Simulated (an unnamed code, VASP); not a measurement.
# One calculation of Os, two programs

```xyz
4
Lattice="1.3650 -4.7197 0.0000 1.3650 4.7197 0.0000 0.0000 0.0000 4.6513" Properties=species:S:1:pos:R:3 pbc="T T T"
Os    1.3650    3.5275    4.5740
Os    1.3650   -1.1923    2.4029
Os    1.3650   -3.5275    0.0773
Os    1.3650    1.1923    2.2484
```

Alike in both runs: functional PBEsol; k mesh 18 × 18 × 10; occupations gaussian, width 0.1 eV; no spin polarisation.

The unnamed code relaxed the structure, and its values are those at the end. VASP's run is a single point on that final structure, the one shown.

|  | VASP | unnamed code |
| --- | --- | --- |
| version | VASP 6.6.1 | unnamed code |
| potentials or method | VASP PAW PBE potentials, release 64 (Os) | scalar-relativistic, plane waves, PAW |
| plane-wave cutoff (eV) | 520 | 420 |
| valence electrons in the cell | 32 | 64 |

VASP gave:

- gap on the k mesh at the Fermi level (eV): none
- pressure (GPa): 0.1
- rms of the force components (eV/Å): 0.061

Which values does the unnamed code return?

gap on the k mesh at the Fermi level (eV): none; pressure (GPa): 0.0; rms of the force components (eV/Å): 0.000.

VASP's potentials were made for PBE, not for PBEsol. A gap of «none» marks a metal or a gap that the smearing closes. With one functional, cell and mesh, what is left measures potentials, basis and numerics. VASP's potentials hold 32 valence electrons a cell and the unnamed code's 64, so a difference there can come from the potentials and not from the codes.

Spin-orbit coupling is off throughout.
